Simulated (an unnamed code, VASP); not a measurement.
# Two plane-wave programs on TlBr

```xyz
2
Lattice="3.9949 0.0000 0.0000 0.0000 3.9949 0.0000 0.0000 0.0000 3.9949" Properties=species:S:1:pos:R:3 pbc="T T T"
Tl    0.0000    0.0000    0.0000
Br    1.9975    1.9975    1.9975
```

Alike in both runs: task single point; functional r2SCAN; k mesh 2 × 2 × 2; no spin polarisation.

|  | VASP | unnamed code |
| --- | --- | --- |
| version | VASP 6.6.1 | unnamed code |
| potentials or method | VASP PAW PBE potentials, release 64 (Tl_d, Br) | plane waves |
| plane-wave cutoff (eV) | 550 | 500 |
| occupations | gaussian, width 0.01 eV | fixed |
| valence electrons in the cell | 20 | 20 |

|  | VASP | unnamed code | unnamed code less VASP |
| --- | --- | --- | --- |
| gap on the k mesh at the Fermi level (eV) | 2.21 | 2.20 | -0.005 |
| pressure (GPa) | 3.0 | 3.1 | +0.03 |

VASP's potentials were made for PBE, not for r2SCAN.

The k mesh is coarse, so the values compare programs but aren't converged. Spin-orbit coupling is off throughout.

Run times:

|  | VASP | unnamed code |
| --- | --- | --- |
| wall time | not given | 1.2 s |
| run on | 1 core | 4 threads |
| processor | Intel Xeon Platinum 8259CL (Skylake/Cascade Lake) | Arm Neoverse N1 |
| launch command | `mpirun -np 1 vasp_std > vasp.out` | `dft run input.yaml --threads 4 --pin off --max-ram 3686MiB --backend cpu --events-out ev --progress --plain --runs-dir out` |

Each run was timed once on a host shared with other jobs, which can slow it. A run may also have computed things that aren't shown. The unnamed code was a development build.
